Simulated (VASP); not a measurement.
# TiCo3 (Pm-3m) in VASP: notebook

The runs below take TiCo3 through single point, with PBEsol.

Everything below comes from runs of VASP 6.6.1. Logs are shortened: lines on timing, memory, paths and dates and some standing lists are left out, and cuts for length are marked.

### Step 1. The cell of the first run

The structure is cubic, space group Pm-3m (No. 221). Conventional cell: a = 3.292 Å, b = 3.292 Å, c = 3.292 Å, α = 90.00°, β = 90.00°, γ = 90.00°. Ti (site symmetry m-3m) has 12 Co at 2.33 Å within 3.1 Å. Co (site symmetry 4/mmm) has 4 Ti at 2.33 Å and 8 Co at 2.33 Å within 3.1 Å.

### Step 2. Single point, PBEsol (8.92 Å³/atom)

Contents of INCAR:

```
ALGO = Normal
EDIFF = 1E-6
ENCUT = 520
GGA = PS
ISIF = 2
ISMEAR = 0
LASPH = T
LCHARG = F
LREAL = F
LWAVE = F
NBANDS = 28
NELM = 80
PREC = Accurate
SIGMA = 0.15
```

Contents of KPOINTS:

```
k-points
0
Gamma
  12 12 12
```

Contents of POSCAR:

```
TiCo3
1.0
    3.2921146286      0.0000000000      0.0000000000
    0.0000000000      3.2921146286      0.0000000000
    0.0000000000      0.0000000000      3.2921146286
Ti Co
1 3
Direct
    0.0000000000      0.0000000000      0.0000000000
    0.0000000000      0.5000000000      0.5000000000
    0.5000000000      0.0000000000      0.5000000000
    0.5000000000      0.5000000000      0.0000000000
```

Potentials or basis: VASP PAW PBE potentials, release 64 (Ti_sv, Co).

The run is started by

```console
> cat potpaw_PBE.64/Ti_sv/POTCAR potpaw_PBE.64/Co/POTCAR > POTCAR
> mpirun -np 1 vasp_std > vasp.out
```

OUTCAR:

```text
EDIFF = 1E-6
   ENCUT = 520
   GGA = PS
   ISIF = 2
   ISMEAR = 0
   LASPH = T
   LREAL = F
   NELM = 80
   PREC = Accurate

 ion  position               nearest neighbor table
   1  0.000  0.000  0.000-   2 2.33   3 2.33   4 2.33   2 2.33   3 2.33   2 2.33   4 2.33   2 2.33
                             3 2.33   4 2.33   3 2.33   4 2.33
   2  0.000  0.500  0.500-   1 2.33   3 2.33   4 2.33   1 2.33   4 2.33   1 2.33   3 2.33   1 2.33
                             3 2.33   4 2.33   4 2.33   3 2.33
   3  0.500  0.000  0.500-   1 2.33   2 2.33   4 2.33   1 2.33   4 2.33   2 2.33   4 2.33   4 2.33
                             1 2.33   2 2.33   1 2.33   2 2.33
   4  0.500  0.500  0.000-   1 2.33   2 2.33   3 2.33   2 2.33   3 2.33   1 2.33   3 2.33   3 2.33
                             1 2.33   2 2.33   2 2.33   1 2.33

  LATTYP: Found a simple cubic cell.
 ALAT       =     3.2921146286

  Lattice vectors:

 A1 = (   3.2921146286,   0.0000000000,   0.0000000000)
 A2 = (   0.0000000000,   3.2921146286,   0.0000000000)
 A3 = (   0.0000000000,   0.0000000000,   3.2921146286)

Analysis of symmetry for initial positions (statically):
=====================================================================
 Subroutine PRICEL returns:
 Original cell was already a primitive cell.

 Routine SETGRP: Setting up the symmetry group for a
 simple cubic supercell.

 Subroutine GETGRP returns: Found 48 space group operations
 (whereof 48 operations were pure point group operations)
 out of a pool of 48 trial point group operations.

The static configuration has the point symmetry O_h .

Analysis of symmetry for dynamics (positions and initial velocities):
=====================================================================
 Subroutine PRICEL returns:
 Original cell was already a primitive cell.

 Routine SETGRP: Setting up the symmetry group for a
 simple cubic supercell.

 Subroutine GETGRP returns: Found 48 space group operations
 (whereof 48 operations were pure point group operations)
 out of a pool of 48 trial point group operations.

The dynamic configuration has the point symmetry O_h .

 Subroutine INISYM returns: Found 48 space group operations
 (whereof 48 operations are pure point group operations),
 and found     1 'primitive' translations

----------------------------------------------------------------------------------------

                                     Primitive cell

  volume of cell :      35.6800

  direct lattice vectors                    reciprocal lattice vectors
     3.292114629  0.000000000  0.000000000     0.303756130  0.000000000  0.000000000
     0.000000000  3.292114629  0.000000000     0.000000000  0.303756130  0.000000000
     0.000000000  0.000000000  3.292114629     0.000000000  0.000000000  0.303756130

  length of vectors
     3.292114629  3.292114629  3.292114629     0.303756130  0.303756130  0.303756130

  position of ions in fractional coordinates (direct lattice)
     0.000000000  0.000000000  0.000000000
     0.000000000  0.500000000  0.500000000
     0.500000000  0.000000000  0.500000000
     0.500000000  0.500000000  0.000000000

  ion indices of the primitive-cell ions
   primitive index   ion index
                 1           1
                 2           2
                 3           3
                 4           4

----------------------------------------------------------------------------------------

 KPOINTS: k-points

Automatic generation of k-mesh.
 Grid dimensions read from file:
 generate k-points for:   12   12   12

 Generating k-lattice:

  Cartesian coordinates                     Fractional coordinates (reciprocal lattice)
     0.025313011  0.000000000  0.000000000     0.083333333  0.000000000  0.000000000
     0.000000000  0.025313011  0.000000000     0.000000000  0.083333333  0.000000000
     0.000000000  0.000000000  0.025313011     0.000000000  0.000000000  0.083333333

  Length of vectors
     0.025313011  0.025313011  0.025313011

  Shift w.r.t. Gamma in fractional coordinates (k-lattice)
     0.000000000  0.000000000  0.000000000

 Subroutine IBZKPT returns following result:
 ===========================================

 Found     84 irreducible k-points:

 Following reciprocal coordinates:
            Coordinates               Weight
  0.000000  0.000000  0.000000      1.000000
  0.083333  0.000000  0.000000      6.000000
  0.166667  0.000000  0.000000      6.000000
  0.250000  0.000000  0.000000      6.000000
  0.333333  0.000000  0.000000      6.000000
  0.416667  0.000000  0.000000      6.000000
[... 16 lines left out ...]
  0.333333  0.333333  0.000000     12.000000
  0.416667  0.333333  0.000000     24.000000
 [... further k-points ...]
   k-points           NKPTS =     84   k-points in BZ     NKDIM =     84   number of bands    NBANDS=     28
   number of dos      NEDOS =    301   number of ions     NIONS =      4
   total plane-waves  NPLWV =  13824
   dimension x,y,z NGX =    24 NGY =   24 NGZ =   24
   dimension x,y,z NGXF=    48 NGYF=   48 NGZF=   48
   ions per type =               1   3
   NGX,Y,Z   is equivalent  to a cutoff of  12.12, 12.12, 12.12 a.u.
   NGXF,Y,Z  is equivalent  to a cutoff of  24.24, 24.24, 24.24 a.u.
 SYSTEM =  unknown system
   PREC   = accura    normal or accurate (medium, high low for compatibility)
   ISTART =      0    job   : 0-new  1-cont  2-samecut
   ICHARG =      2    charge: 1-file 2-atom 10-const
   ISPIN  =      1    spin polarized calculation?
   LNONCOLLINEAR =      F non collinear calculations
   LSORBIT =      F    spin-orbit coupling
   LASPH  =      T    aspherical Exc in radial PAW
   ENCUT  =  520.0 eV  38.22 Ry    6.18 a.u.   6.12  6.12  6.12*2*pi/ulx,y,z
   NELM   =     80;   NELMIN=  2; NELMDL= -5     # of ELM steps
   EDIFF  = 0.1E-05   stopping-criterion for ELM
   LREAL  =      F    real-space projection
   EDIFFG = 0.1E-04   stopping-criterion for IOM
   NSW    =      0    number of steps for IOM
   IBRION =     -1    ionic relax: 0-MD 1-quasi-New 2-CG
   NFREE  =      0    steps in history (QN), initial steepest desc. (CG)
   ISIF   =      2    stress and relaxation
   ISYM   =      2    0-nonsym 1-usesym 2-fastsym
   POTIM  = 0.5000    time-step for ionic-motion
   TEBEG  =    0.0;   TEEND  =   0.0 temperature during run
   PSTRESS=    0.0 pullay stress
   NELECT =      39.0000    total number of electrons
   NUPDOWN=      -1.0000    fix difference up-down
   EMIN   =  10.00;   EMAX   =-10.00  energy-range for DOS
   EFERMI =   0.00;   METHOD = LEGACY
   ISMEAR =     0;   SIGMA  =   0.15  broadening in eV -4-tet -1-fermi 0-gaus
   EFERMI_NEDOS =   21; number of points for ismear=-14 and -15
   IALGO  =     38    algorithm
   IMIX   =      4    mixing-type and parameters
     AMIX     =   0.40;   BMIX     =  1.00
     AMIX_MAG =   1.60;   BMIX_MAG =  1.00
  volume/ion in A,a.u.               =       8.92        60.20
  Fermi-wavevector in a.u.,A,eV,Ry     =   1.686377  3.186791 38.693179  2.843868
  Thomas-Fermi vector in A             =   2.769053
   LORBIT       =      0    0 simple, 1 ext, 2 COOP (PROOUT), +10 PAW based schemes
   GGA     = PS    functional components
   LHFCALC =     F    Hartree Fock is set to
   AEXX    =    0.0000 exact exchange contribution
   IVDW    =     0    specifies the selected vdW correction
   LEPSILON=     F    determine dielectric tensor
   LRPA    =     F    only Hartree local field effects (RPA)
 non-spin polarized calculation
 Gauss-broadening in eV      SIGMA  =   0.15
  energy-cutoff  :      520.00
  volume of cell :       35.68
 maximum number of plane-waves:       976
   NGX = 13   NGY = 13   NGZ = 13

 number of electron      39.0000057 magnetization

 Free energy of the ion-electron system (eV)
  ---------------------------------------------------
  ext. energy  EPLUGINS =         0.00000000
  ---------------------------------------------------
  free energy    TOTEN  =       -31.13364013 eV

  energy without entropy =      -31.08739072  energy(sigma->0) =      -31.11051542

 E-fermi :  14.0116     XC(G=0): -14.9280

 val. band max:       13.9956568616   @ k =   0.3333   0.0833   0.0833
 cond. band min:      14.0380457153   @ k =   0.2500   0.2500   0.1667
 fundamental gap:      0.0423888536
 Fermi energy:        14.0116486487

 k-point     1 :       0.0000    0.0000    0.0000
  band No.  band energies     occupation
      1     -41.6668      2.00000
      2     -18.0961      2.00000
      3     -18.0961      2.00000
      4     -18.0961      2.00000
      5       4.8293      2.00000
      6       8.0359      2.00000
[... 20 lines left out ...]
     27      18.6736      0.00000
     28      18.6736      0.00000

 k-point     2 :       0.0833    0.0000    0.0000
  band No.  band energies     occupation
      1     -41.6655      2.00000
      2     -18.1091      2.00000
      3     -18.0972      2.00000
      4     -18.0972      2.00000
      5       4.9465      2.00000
      6       8.1077      2.00000
[... 20 lines left out ...]
     27      19.4436      0.00000
     28      19.4436      0.00000

 k-point     3 :       0.1667    0.0000    0.0000
  band No.  band energies     occupation
      1     -41.6621      2.00000
      2     -18.1445      2.00000
      3     -18.1004      2.00000
      4     -18.1004      2.00000
      5       5.2902      2.00000
      6       8.3003      2.00000
[... 20 lines left out ...]
     27      20.5383      0.00000
     28      20.5383      0.00000

 k-point     4 :       0.2500    0.0000    0.0000
  band No.  band energies     occupation
      1     -41.6574      2.00000
      2     -18.1925      2.00000
      3     -18.1046      2.00000
      4     -18.1046      2.00000
      5       5.8356      2.00000
      6       8.5383      2.00000
[... 578 lines left out ...]
     27      22.0231      0.00000
     28      22.4390      0.00000

 k-point    23 :       0.3333    0.3333    0.0000
  band No.  band energies     occupation
      1     -41.6436      2.00000
      2     -18.2301      2.00000
      3     -18.2091      2.00000
      4     -18.1200      2.00000
      5       7.9040      2.00000
      6       9.7606      2.00000
[... 20 lines left out ...]
     27      20.2979      0.00000
     28      22.9987      0.00000

 k-point    24 :       0.4167    0.3333    0.0000
  band No.  band energies     occupation
      1     -41.6414      2.00000
      2     -18.2474      2.00000
      3     -18.2135      2.00000
      4     -18.1227      2.00000
      5       8.5002      2.00000
      6       9.7697      2.00000
[... 20 lines left out ...]
     27      20.5799      0.00000
     28      22.0099      0.00000

 [... further k-points ...]
[... 5 lines left out ...]
  --------------------------------------------------------------------------------------
  -------------------------------------------------------------------------------------
  Total       17.0635696     17.0635696     17.0635696      0.0000000      0.0000000     -0.0000000
  in kB      766.2237797    766.2237797    766.2237797      0.0000000      0.0000000     -0.0000000
  external PRESSURE =     766.2237797 kB  Pullay stress =       0.0000000 kB

 VOLUME and BASIS-vectors are now :
 -----------------------------------------------------------------------------
  energy-cutoff  :      520.00
  volume of cell :       35.68
      direct lattice vectors                 reciprocal lattice vectors
     3.292114629  0.000000000  0.000000000     0.303756130  0.000000000  0.000000000
     0.000000000  3.292114629  0.000000000     0.000000000  0.303756130  0.000000000
     0.000000000  0.000000000  3.292114629     0.000000000  0.000000000  0.303756130

 POSITION                                       TOTAL-FORCE (eV/Angst)
 -----------------------------------------------------------------------------------
      0.00000      0.00000      0.00000         0.000000      0.000000      0.000000
      0.00000      1.64606      1.64606         0.000000      0.000000      0.000000
      1.64606      0.00000      1.64606         0.000000      0.000000      0.000000
      1.64606      1.64606      0.00000         0.000000      0.000000      0.000000
 -----------------------------------------------------------------------------------
    total drift:                                0.000000     -0.000000     -0.000000

  FREE ENERGIE OF THE ION-ELECTRON SYSTEM (eV)
  ---------------------------------------------------
  free  energy   TOTEN  =       -31.1336401270 eV

  energy  without entropy=      -31.0873907213  energy(sigma->0) =      -31.11051542
```

It took 59 s on 1 thread of Intel Xeon Platinum 8259CL at 2.50GHz (Skylake/Cascade Lake), shared host; peak memory 0.19 GiB.

What came out:

```
Free energy            : -31.1336 eV
Pressure               : 76.6 GPa
Band gap on the k mesh : zero (an odd number of electrons rules out a gap without spin polarisation)
```

Caveat: the cell stands under pressure; the PAW data sets were made with another functional, which shifts forces and pressure a little; the run has no spin polarisation. Spin polarisation is off, so any magnetic state and its effect on volume and gap are missing.

### Step 3. Single point, PBEsol (9.61 Å³/atom)

This run uses another cell than the first one, of 9.61 Å³/atom.

Contents of INCAR:

```
SYSTEM = TiCo3
PREC = Accurate
ENCUT = 520
EDIFF = 1E-6
ISMEAR = 0
SIGMA = 0.15
LREAL = .False.
LASPH = .True.
NELM = 100
ALGO = Normal
ISIF = 2
LWAVE = .False.
LCHARG = .False.
GGA = PS
NBANDS = 28
```

Contents of KPOINTS:

```
regular mesh
0
Gamma
  12 12 12
  0 0 0
```

Contents of POSCAR:

```
TiCo3
1.0
    3.3744333754      0.0000000000      0.0000000000
    0.0000000000      3.3744333754      0.0000000000
    0.0000000000      0.0000000000      3.3744333754
Ti Co
1 3
Direct
    0.0000000000      0.0000000000      0.0000000000
    0.0000000000      0.5000000000      0.5000000000
    0.5000000000      0.0000000000      0.5000000000
    0.5000000000      0.5000000000      0.0000000000
```

Potentials or basis: VASP PAW PBE potentials, release 64 (Ti_sv, Co).

The run is started by

```console
> cat potpaw_PBE.64/Ti_sv/POTCAR potpaw_PBE.64/Co/POTCAR > POTCAR
> mpirun -np 1 vasp_std > vasp.out
```

Run time: 1.8 min. Hardware: 1 thread of Intel Xeon Platinum 8259CL at 2.50GHz (Skylake/Cascade Lake), shared host; peak memory 0.21 GiB.

Results (log left out):

- Free energy: -32.1273 eV
- Pressure: 41.4 GPa
- Band gap on the k mesh: zero (an odd number of electrons rules out a gap without spin polarisation)

Levels at points of the mesh, in eV from the Fermi level:
```
           k point  band 18  band 19  band 20  band 21  band 22  band 23
(0.00, 0.00, 0.00)     0.92     0.92     0.92     3.13     3.13     3.96
(0.50, 0.00, 0.00)    -0.71    -0.63     0.14     0.92     1.40     1.40
(0.50, 0.50, 0.00)    -1.00    -1.00    -0.49    -0.43     2.03     2.03
(0.50, 0.50, 0.50)     0.64     0.64     0.64     1.20     1.20     1.20
```

Caveat: the cell stands under pressure; the PAW data sets were made with another functional, which shifts forces and pressure a little; the run has no spin polarisation. Spin polarisation is off, so any magnetic state and its effect on volume and gap are missing.

### Step 4. Single point, PBEsol (10.29 Å³/atom)

This run uses another cell than the first one, of 10.29 Å³/atom.

Contents of INCAR:

```
SYSTEM = TiCo3
PREC = Accurate ; ENCUT = 520
EDIFF = 1E-6 ; ISMEAR = 0
SIGMA = 0.15 ; LREAL = .FALSE.
LASPH = .TRUE. ; NELM = 80
ALGO = Fast ; ISIF = 2
LWAVE = .FALSE. ; LCHARG = .FALSE.
GGA = PS ; NBANDS = 28
```

Contents of KPOINTS:

```
Automatic mesh
0
G
  12 12 12
  0 0 0
```

Contents of POSCAR:

```
TiCo3
1.0
    3.4529205823      0.0000000000      0.0000000000
    0.0000000000      3.4529205823      0.0000000000
    0.0000000000      0.0000000000      3.4529205823
Ti Co
1 3
Direct
    0.0000000000      0.0000000000      0.0000000000
    0.0000000000      0.5000000000      0.5000000000
    0.5000000000      0.0000000000      0.5000000000
    0.5000000000      0.5000000000      0.0000000000
```

The run is started by

```console
> cat potpaw_PBE.64/Ti_sv/POTCAR potpaw_PBE.64/Co/POTCAR > POTCAR
> mpirun -np 1 vasp_std > vasp.out
```

Run time: 3.4 min. Hardware: 1 thread of Intel Xeon Platinum 8259CL at 2.50GHz (Skylake/Cascade Lake), shared host; peak memory 0.21 GiB.

Results (log left out):

| Property | Result |
| --- | --- |
| Free energy | -32.6134 eV |
| Pressure | 16.6 GPa |
| Band gap on the k mesh | zero (an odd number of electrons rules out a gap without spin polarisation) |

Levels at points of the mesh, in eV from the Fermi level:
```
           k point  band 17  band 18  band 19  band 20  band 21  band 22  band 23  band 24
(0.00, 0.00, 0.00)     0.54     0.82     0.82     0.82     2.89     2.89     3.69     3.69
(0.50, 0.00, 0.00)    -0.64    -0.64    -0.56     0.13     0.82     1.33     1.33     2.17
(0.50, 0.50, 0.00)    -1.02    -0.90    -0.90    -0.43    -0.39     1.91     1.91     2.52
(0.50, 0.50, 0.50)    -0.12     0.57     0.57     0.57     1.03     1.03     1.03     2.51
```

Caveat: the cell stands under pressure; the PAW data sets were made with another functional, which shifts forces and pressure a little; the run has no spin polarisation. Spin polarisation is off, so any magnetic state and its effect on volume and gap are missing.

### Step 5. Overview

```tsv
cell	gap on the mesh (eV)	pressure (GPa)
a = 3.292 Å, 4 atoms	none	76.6
a = 3.374 Å, 4 atoms	none	41.4
a = 3.453 Å, 4 atoms	none	16.6
```

Alike in all rows: task single point; level PBEsol; potentials or basis VASP PAW PBE potentials, release 64 (Ti_sv, Co); no spin polarisation; k mesh 12 × 12 × 12; cutoff (eV) 520; smearing gaussian 0.15 eV.

Caveats: the cell stands under pressure; the PAW data sets were made with another functional, which shifts forces and pressure a little; the run has no spin polarisation.

Total energies depend on the potentials used, so only differences within one code and one set of settings carry meaning.

The gap in the log of VASP goes by the Fermi energy; the results here count the filled bands.